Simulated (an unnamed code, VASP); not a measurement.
# Two plane-wave programs on ZnS

```
Zn S
1.0
     3.81100    0.00000    0.00000
    -1.90550    3.30042    0.00000
     0.00000    0.00000    6.23400
Zn S
2 2
Direct
  0.33333 0.66667 0.00000
  0.66667 0.33333 0.50000
  0.30006 0.75756 0.38500
  0.66667 0.33333 0.88500
```

Alike in both runs: task single point; functional r2SCAN; k mesh 6 × 6 × 4; occupations gaussian, width 0.05 eV; no spin polarisation.

|  | VASP | unnamed code |
| --- | --- | --- |
| version | VASP 6.6.1 | unnamed code |
| potentials or method | VASP PAW PBE potentials, release 64 (Zn, S) | scalar-relativistic, plane waves, PAW |
| plane-wave cutoff (eV) | 520 | 500 |
| valence electrons in the cell | 36 | 36 |

The unnamed code gave:

* gap on the k mesh at the Fermi level (eV): 2.71
* least direct gap on the mesh (eV): 2.71
* pressure (GPa): 3.0
* traceless stress, the component that is largest in VASP (GPa): 6.52
* rms of the force components (eV/Å): 1.190

Task: Estimate VASP's values.

Result: gap on the k mesh at the Fermi level (eV): 2.72; least direct gap on the mesh (eV): 2.72; pressure (GPa): 3.1; traceless stress, the component that is largest in VASP (GPa): 6.62; rms of the force components (eV/Å): 1.206.

VASP's potentials were made for PBE, not for r2SCAN. Atom by atom the forces differ by 0.016 eV/Å (rms over components).

Run times:

|  | VASP | unnamed code |
| --- | --- | --- |
| wall time | not given | 29 s |
| run on | 1 core | 1 thread |
| processor | Intel Xeon Platinum 8488C (Sapphire Rapids) | Arm Neoverse V2 |
| launch command | `mpirun -np 1 vasp_std > vasp.out` | `dft run input.yaml --threads 1 --pin off --max-ram 2560MiB --backend cpu --events-out ev --progress --plain --runs-dir out` |

Each run was timed once on a shared host, so it is rough. A time includes anything else that the run computed. The unnamed code was a development build.
